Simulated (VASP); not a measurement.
# Sn5Se2S3 (I4/mmm) in VASP: single point with PBE

Aim: the single point of Sn5Se2S3 with PBE.

Everything below comes from runs of VASP 6.6.1. Logs are shortened: lines on timing, memory, paths and dates and some standing lists are left out, and cuts for length are marked.

**1. The cell of the first run**

Symmetry: I4/mmm, No. 139, tetragonal system. The conventional cell has a = 4.231 Å, b = 4.231 Å, c = 29.914 Å, α = 90.00°, β = 90.00°, γ = 90.00°. Sn (site symmetry 4mm) has 1 S at 2.99 Å and 5 Se at 2.99 Å within 3.9 Å. Sn (site symmetry 4mm) has 1 Se at 2.99 Å and 5 S at 2.99 Å within 3.9 Å. Sn (site symmetry 4/mmm) has 6 S at 2.99 Å within 3.9 Å. Within 3.9 Å of Se (site symmetry 4mm) lie 6 Sn at 2.99 Å. S (site symmetry 4mm) has 6 Sn at 2.99 Å within 3.9 Å. Within 3.9 Å of S (site symmetry 4/mmm) lie 6 Sn at 2.99 Å.

**2. Single point, PBE**

The input, INCAR:

```
SYSTEM = Sn5Se2S3
PREC     = Accurate       ! precision mode
ENCUT    = 520            ! plane-wave cutoff, eV
EDIFF    = 1E-6           ! SCF threshold, eV
ISMEAR   = 0              ! smearing method
SIGMA    = 0.1            ! smearing width, eV
LREAL    = .FALSE.        ! projectors in reciprocal space
LASPH    = .TRUE.         ! aspherical terms in the spheres
NELM     = 120            ! most SCF steps
ALGO     = Normal         ! electronic algorithm
ISIF     = 2              ! what is computed and relaxed
LWAVE    = .FALSE.        ! write WAVECAR
LCHARG   = .FALSE.        ! write CHGCAR
GGA      = PE             ! functional
NBANDS   = 61             ! bands
GGA_COMPAT= .FALSE.      
KPAR     = 8
```

The input, KPOINTS:

```
regular mesh
0
G
  6 6 6
  0 0 0
```

The input, POSCAR:

```
Sn5Se2S3
1.0
   -2.1152673100      2.1152673100     14.9571985700
    2.1152673100     -2.1152673100     14.9571985700
    2.1152673100      2.1152673100    -14.9571985700
Sn Se S
5 2 3
Direct
    0.7000000000      0.7000000000      0.0000000000
    0.3000000000      0.3000000000      0.0000000000
    0.9000000000      0.9000000000      0.0000000000
    0.5000000000      0.5000000000      0.0000000000
    0.1000000000      0.1000000000      0.0000000000
    0.8000000000      0.8000000000      0.0000000000
    0.2000000000      0.2000000000      0.0000000000
    0.4000000000      0.4000000000      0.0000000000
    0.0000000000      0.0000000000      0.0000000000
    0.6000000000      0.6000000000      0.0000000000
```

Potentials or basis: VASP PAW PBE potentials, release 64 (Sn_d, Se, S).

Launch:

```console
$ cat potpaw_PBE.64/Sn_d/POTCAR potpaw_PBE.64/Se/POTCAR potpaw_PBE.64/S/POTCAR > POTCAR
$ mpirun -np 8 vasp_std > vasp.out
```

OUTCAR:

```text
SYSTEM = Sn5Se2S3
   PREC = Accurate
   ENCUT = 520
   EDIFF = 1E-6
   ISMEAR = 0
   LREAL = .FALSE.
   LASPH = .TRUE.
   NELM = 120
   ISIF = 2
   GGA = PE

 ion  position               nearest neighbor table
   1  0.700  0.700  0.000-   6 2.99  10 2.99   7 2.99   7 2.99   7 2.99   7 2.99
   2  0.300  0.300  0.000-   7 2.99   8 2.99   6 2.99   6 2.99   6 2.99   6 2.99
   3  0.900  0.900  0.000-   6 2.99   9 2.99   8 2.99   8 2.99   8 2.99   8 2.99
   4  0.500  0.500  0.000-   8 2.99  10 2.99   9 2.99   9 2.99   9 2.99   9 2.99
   5  0.100  0.100  0.000-   7 2.99   9 2.99  10 2.99  10 2.99  10 2.99  10 2.99
   6  0.800  0.800  0.000-   1 2.99   3 2.99   2 2.99   2 2.99   2 2.99   2 2.99
   7  0.200  0.200  0.000-   2 2.99   5 2.99   1 2.99   1 2.99   1 2.99   1 2.99
   8  0.400  0.400  0.000-   2 2.99   4 2.99   3 2.99   3 2.99   3 2.99   3 2.99
   9  0.000  0.000  0.000-   3 2.99   5 2.99   4 2.99   4 2.99   4 2.99   4 2.99
  10  0.600  0.600  0.000-   1 2.99   4 2.99   5 2.99   5 2.99   5 2.99   5 2.99

  LATTYP: Found a body centered tetragonal cell.
 ALAT       =     4.2305346200
 C/A-ratio  =     7.0710678028

  Lattice vectors:

 A1 = (  -2.1152673100,   2.1152673100,  14.9571985700)
 A2 = (   2.1152673100,  -2.1152673100,  14.9571985700)
 A3 = (   2.1152673100,   2.1152673100, -14.9571985700)

Analysis of symmetry for initial positions (statically):
=====================================================================
 Subroutine PRICEL returns:
 Original cell was already a primitive cell.

 Routine SETGRP: Setting up the symmetry group for a
 body centered tetragonal supercell.

 Subroutine GETGRP returns: Found 16 space group operations
 (whereof 16 operations were pure point group operations)
 out of a pool of 16 trial point group operations.

The static configuration has the point symmetry D_4h.

Analysis of symmetry for dynamics (positions and initial velocities):
=====================================================================
 Subroutine PRICEL returns:
 Original cell was already a primitive cell.

 Routine SETGRP: Setting up the symmetry group for a
 body centered tetragonal supercell.

 Subroutine GETGRP returns: Found 16 space group operations
 (whereof 16 operations were pure point group operations)
 out of a pool of 16 trial point group operations.

The dynamic configuration has the point symmetry D_4h.

 Subroutine INISYM returns: Found 16 space group operations
 (whereof 16 operations are pure point group operations),
 and found     1 'primitive' translations

----------------------------------------------------------------------------------------
[... 122 lines left out ...]
   EMIN   =  10.00;   EMAX   =-10.00  energy-range for DOS
   EFERMI =   0.00;   METHOD = LEGACY
   ISMEAR =     0;   SIGMA  =   0.10  broadening in eV -4-tet -1-fermi 0-gaus
   EFERMI_NEDOS =   21; number of points for ismear=-14 and -15
   IALGO  =     38    algorithm
   IMIX   =      4    mixing-type and parameters
     AMIX     =   0.40;   BMIX     =  1.00
     AMIX_MAG =   1.60;   BMIX_MAG =  1.00
  volume/ion in A,a.u.               =      26.77       180.65
  Fermi-wavevector in a.u.,A,eV,Ry     =   1.179038  2.228059 18.913884  1.390131
  Thomas-Fermi vector in A             =   2.315356
   LORBIT       =      0    0 simple, 1 ext, 2 COOP (PROOUT), +10 PAW based schemes
   GGA     = PE    functional components
   LHFCALC =     F    Hartree Fock is set to
   AEXX    =    0.0000 exact exchange contribution
   IVDW    =     0    specifies the selected vdW correction
   LEPSILON=     F    determine dielectric tensor
   LRPA    =     F    only Hartree local field effects (RPA)
 non-spin polarized calculation
 Gauss-broadening in eV      SIGMA  =   0.10
  energy-cutoff  :      520.00
  volume of cell :      267.70
 maximum number of plane-waves:      7236
 NGX is ok and might be reduce to   120

 number of electron     100.0000004 magnetization

 Free energy of the ion-electron system (eV)
  ---------------------------------------------------
  ext. energy  EPLUGINS =         0.00000000
  ---------------------------------------------------
  free energy    TOTEN  =       -42.63957764 eV

  energy without entropy =      -42.63783510  energy(sigma->0) =      -42.63870637

 E-fermi :   5.8237     XC(G=0):  -9.5109

 val. band max:        5.7183630491   @ k =  -0.1667   0.3333   0.1667
 cond. band min:       5.9315676153   @ k =  -0.1667   0.3333   0.1667
 fundamental gap:      0.2132045662
 Fermi energy:         5.8236900273

 k-point     1 :       0.0000    0.0000    0.0000
  band No.  band energies     occupation
      1     -16.0294      2.00000
      2     -16.0291      2.00000
      3     -16.0236      2.00000
      4     -16.0218      2.00000
      5     -16.0189      2.00000
      6     -16.0154      2.00000
[... 1525 lines left out ...]
     60       9.1159      0.00000
     61       9.4062      0.00000

 [... further k-points ...]

------------------------ aborting loop because EDIFF is reached ----------------------------------------

  FORCE on cell =-STRESS in cart. coord.  units (eV):
  Direction    XX          YY          ZZ          XY          YZ          ZX
  --------------------------------------------------------------------------------------
  -------------------------------------------------------------------------------------
  Total       -2.0843263     -2.0843263     -2.0048937      0.0000000      0.0000000      0.0000000
  in kB      -12.4748556    -12.4748556    -11.9994454      0.0000000      0.0000000      0.0000000
  external PRESSURE =     -12.3163855 kB  Pullay stress =       0.0000000 kB

 VOLUME and BASIS-vectors are now :
 -----------------------------------------------------------------------------
  energy-cutoff  :      520.00
  volume of cell :      267.70
      direct lattice vectors                 reciprocal lattice vectors
    -2.115267310  2.115267310 14.957198570     0.000000000  0.236376744  0.033428720
     2.115267310 -2.115267310 14.957198570     0.236376744  0.000000000  0.033428720
     2.115267310  2.115267310-14.957198570     0.236376744  0.236376744  0.000000000

 POSITION                                       TOTAL-FORCE (eV/Angst)
 -----------------------------------------------------------------------------------
      0.00000      0.00000     20.94008         0.000000      0.000000     -0.250533
      0.00000      0.00000      8.97432         0.000000      0.000000      0.250533
      0.00000      0.00000     26.92296        -0.000000     -0.000000      0.278559
      0.00000      0.00000     14.95720         0.000000      0.000000      0.000000
      0.00000      0.00000      2.99144        -0.000000     -0.000000     -0.278559
      0.00000      0.00000     23.93152         0.000000      0.000000     -0.007112
      0.00000      0.00000      5.98288         0.000000      0.000000      0.007112
      0.00000      0.00000     11.96576         0.000000      0.000000      0.013087
      0.00000      0.00000      0.00000         0.000000      0.000000      0.000000
      0.00000      0.00000     17.94864         0.000000      0.000000     -0.013087
 -----------------------------------------------------------------------------------
    total drift:                               -0.000000      0.000000      0.000000

  FREE ENERGIE OF THE ION-ELECTRON SYSTEM (eV)
  ---------------------------------------------------
  free  energy   TOTEN  =       -42.6395776412 eV

  energy  without entropy=      -42.6378351039  energy(sigma->0) =      -42.63870637
```

OSZICAR:

```text
N       E                     dE             d eps       ncg     rms          rms(c)
DAV:   1     0.114251085434E+04    0.11425E+04   -0.45480E+04  3946   0.211E+03
DAV:   2     0.172475058099E+03   -0.97004E+03   -0.94330E+03  3676   0.621E+02
DAV:   3    -0.256291468933E+02   -0.19810E+03   -0.19040E+03  4219   0.215E+02
DAV:   4    -0.434774229788E+02   -0.17848E+02   -0.17457E+02  4395   0.615E+01
DAV:   5    -0.442108838951E+02   -0.73346E+00   -0.72994E+00  4734   0.127E+01    0.974E+00
DAV:   6    -0.425835113031E+02    0.16274E+01   -0.38907E+00  4792   0.732E+00    0.624E+00
DAV:   7    -0.426417470159E+02   -0.58236E-01   -0.12221E+00  5046   0.302E+00    0.282E+00
DAV:   8    -0.426399459705E+02    0.18010E-02   -0.14596E-01  4546   0.180E+00    0.440E-01
DAV:   9    -0.426383180535E+02    0.16279E-02   -0.19863E-02  4574   0.650E-01    0.193E-01
DAV:  10    -0.426392781852E+02   -0.96013E-03   -0.49999E-03  4590   0.471E-01    0.120E-01
DAV:  11    -0.426395151677E+02   -0.23698E-03   -0.50083E-04  4990   0.159E-01    0.447E-02
DAV:  12    -0.426395659378E+02   -0.50770E-04   -0.14394E-04  5125   0.775E-02    0.192E-02
DAV:  13    -0.426395764631E+02   -0.10525E-04   -0.25993E-05  4278   0.428E-02    0.805E-03
DAV:  14    -0.426395775362E+02   -0.10732E-05   -0.22918E-06  3047   0.104E-02    0.431E-03
DAV:  15    -0.426395776412E+02   -0.10500E-06   -0.11619E-06  2547   0.821E-03
   1 F= -.42639578E+02 E0= -.42638706E+02  d E =-.174254E-02
```

stdout:

```text
POSCAR found type information on POSCAR SnSeS
 POSCAR found :  3 types and      10 ions
 scaLAPACK will be used
 -----------------------------------------------------------------------------
|                                                                             |
|           W    W    AA    RRRRR   N    N  II  N    N   GGGG   !!!           |
|           W    W   A  A   R    R  NN   N  II  NN   N  G    G  !!!           |
|           W    W  A    A  R    R  N N  N  II  N N  N  G       !!!           |
|           W WW W  AAAAAA  RRRRR   N  N N  II  N  N N  G  GGG   !            |
|           WW  WW  A    A  R   R   N   NN  II  N   NN  G    G                |
|           W    W  A    A  R    R  N    N  II  N    N   GGGG   !!!           |
|                                                                             |
|     For optimal performance we recommend to set                             |
|     This setting can greatly improve the performance of VASP for DFT.       |
|     The default, NCORE=1 might be grossly inefficient on modern             |
|     multi-core architectures or massively parallel machines. Do your        |
|     Unfortunately you need to use the default for GW and RPA                |
|     calculations (for HF NCORE is supported but not extensively tested      |
|     yet).                                                                   |
|                                                                             |
 -----------------------------------------------------------------------------

 LDA part: xc-table for (Slater+PW92), standard interpolation
 POSCAR, INCAR and KPOINTS ok, starting setup
 FFT: planning ... GRIDC
 FFT: planning ... GRID_SOFT
 FFT: planning ... GRID
 WAVECAR not read
 entering main loop
```

Run time: 19 min. Hardware: 8 MPI ranks of Intel Xeon Platinum 8375C at 2.90GHz (Ice Lake), shared host; peak memory 2.7 GiB.

Results:

```yaml
Free_energy: -42.6396 eV
Pressure: -1.2 GPa
Largest_force: 0.279 eV/Å
Band_gap_on_the_k_mesh: 0.21 eV
```

Forces on the atoms (eV/Å):
```
Sn   0.000  0.000 -0.251
Sn   0.000  0.000  0.251
Sn   0.000  0.000  0.279
Sn   0.000  0.000  0.000
Sn   0.000  0.000 -0.279
Se   0.000  0.000 -0.007
Se   0.000  0.000  0.007
S    0.000  0.000  0.013
S    0.000  0.000  0.000
S    0.000  0.000 -0.013
```

Levels at points of the mesh, in eV from the valence-band top:
| k point | band 47 | band 48 | band 49 | band 50 | band 51 | band 52 | band 53 | band 54 |
| --- | --- | --- | --- | --- | --- | --- | --- | --- |
| (0.00, 0.00, 0.00) | -2.35 | -2.35 | -1.19 | -1.11 | 1.50 | 1.52 | 3.10 | 3.39 |
| (0.50, 0.00, 0.00) | -0.65 | -0.39 | -0.22 | -0.04 | 0.32 | 0.39 | 0.49 | 0.94 |
| (0.50, 0.50, 0.00) | -2.90 | -2.86 | -1.45 | -1.39 | 1.94 | 1.97 | 3.09 | 3.26 |
| (0.50, 0.50, 0.50) | -2.49 | -2.49 | -1.74 | -1.66 | 2.63 | 2.75 | 2.90 | 2.91 |

Caveat: semilocal functionals underestimate gaps, and a narrow one can read as zero; spin-orbit coupling is left out, which moves the levels of the heavy elements. A k mesh can miss the band edges.
